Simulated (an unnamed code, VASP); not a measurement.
# N in VASP and in the unnamed code

Contents of INCAR:

```
ALGO = Normal ; EDIFF = 1E-7
EDIFFG = -0.01 ; ENCUT = 600
GGA = PS ; IBRION = 2
ISIF = 3 ; ISMEAR = 0
LASPH = True ; LCHARG = False
LREAL = Auto ; LWAVE = False
NELM = 100 ; NSW = 100
PREC = Accurate ; SIGMA = 0.02
```

KPOINTS

```
k-points
0
Gamma
  3 3 3
```

Contents of POSCAR:

```
N
1.0
    5.2580425426      3.0357322774      4.6872277122
   -5.2580425426      3.0357322774      4.6872277122
    0.0000000000     -6.0714645547      4.6872277122
N
16
Direct
    0.5517172046      0.0352194875      0.7107066042
    0.9647805125      0.2892933958      0.4482827954
    0.7107066042      0.5517172046      0.0352194875
    0.9608971746      0.9608971746      0.9608971746
    0.5352194875      0.0517172046      0.2107066042
    0.7892933958      0.4647805125      0.9482827954
    0.2892933958      0.4482827954      0.9647805125
    0.0391028254      0.0391028254      0.0391028254
    0.4647805125      0.9482827954      0.7892933958
    0.5391028254      0.5391028254      0.5391028254
    0.4482827954      0.9647805125      0.2892933958
    0.4608971746      0.4608971746      0.4608971746
    0.0352194875      0.7107066042      0.5517172046
    0.9482827954      0.7892933958      0.4647805125
    0.2107066042      0.5352194875      0.0517172046
    0.0517172046      0.2107066042      0.5352194875
```

Input for the unnamed code:

```yaml
crystal:
  lattice:
    - [5.2580425426, 3.0357322774, 4.6872277122]
    - [-5.2580425426, 3.0357322774, 4.6872277122]
    - [0.0, -6.0714645547, 4.6872277122]
  atoms:
    - { symbol: "N", position: [0.5517172046, 0.0352194875, 0.7107066042] }
    - { symbol: "N", position: [0.9647805125, 0.2892933958, 0.4482827954] }
    - { symbol: "N", position: [0.7107066042, 0.5517172046, 0.0352194875] }
    - { symbol: "N", position: [0.9608971746, 0.9608971746, 0.9608971746] }
    - { symbol: "N", position: [0.5352194875, 0.0517172046, 0.2107066042] }
    - { symbol: "N", position: [0.7892933958, 0.4647805125, 0.9482827954] }
    - { symbol: "N", position: [0.2892933958, 0.4482827954, 0.9647805125] }
    - { symbol: "N", position: [0.0391028254, 0.0391028254, 0.0391028254] }
    - { symbol: "N", position: [0.4647805125, 0.9482827954, 0.7892933958] }
    - { symbol: "N", position: [0.5391028254, 0.5391028254, 0.5391028254] }
    - { symbol: "N", position: [0.4482827954, 0.9647805125, 0.2892933958] }
    - { symbol: "N", position: [0.4608971746, 0.4608971746, 0.4608971746] }
    - { symbol: "N", position: [0.0352194875, 0.7107066042, 0.5517172046] }
    - { symbol: "N", position: [0.9482827954, 0.7892933958, 0.4647805125] }
    - { symbol: "N", position: [0.2107066042, 0.5352194875, 0.0517172046] }
    - { symbol: "N", position: [0.0517172046, 0.2107066042, 0.5352194875] }
basis:
  ecutwfc: 420
kpoints:
  mp_grid: { grid: [3, 3, 3] }
hamiltonian:
  xc: pbesol
scf:
  occupations: { method: gaussian, width: 0.02 }
output:
  forces: true
  stress: true
  eigenvalues: true
relax:
  adjacent_minimum: "off"
  f_tol: 0.01
  max_steps: 80
  cell: { stress_tol: 0.05 }
```

Alike in both runs: task relaxation of cell and atoms; functional PBEsol; k mesh 3 × 3 × 3; occupations gaussian, width 0.02 eV; no spin polarisation.

|  | VASP | unnamed code |
| --- | --- | --- |
| version | VASP 6.6.1 | unnamed code |
| potentials or method | VASP PAW PBE potentials, release 64 (N) | scalar-relativistic, plane waves, PAW |
| plane-wave cutoff (eV) | 600 | 420 |
| valence electrons in the cell | 80 | 80 |

```csv
,VASP,unnamed code,unnamed code less VASP
"gap on the k mesh at the Fermi level, each at its own relaxed structure (eV)",7.40,7.72,+0.322
relaxed volume (Å³/atom),24.12,28.06,+3.932
relaxed length of the cell vector where the two differ most in proportion (Å),7.293,7.670,+0.3773
```

VASP's potentials were made for PBE, not for PBEsol. One of these differences is far larger than is usual between the two programs; its cause wasn't traced.

Noted on VASP's run: the standard files for N, O and F lose accuracy on very short bonds.
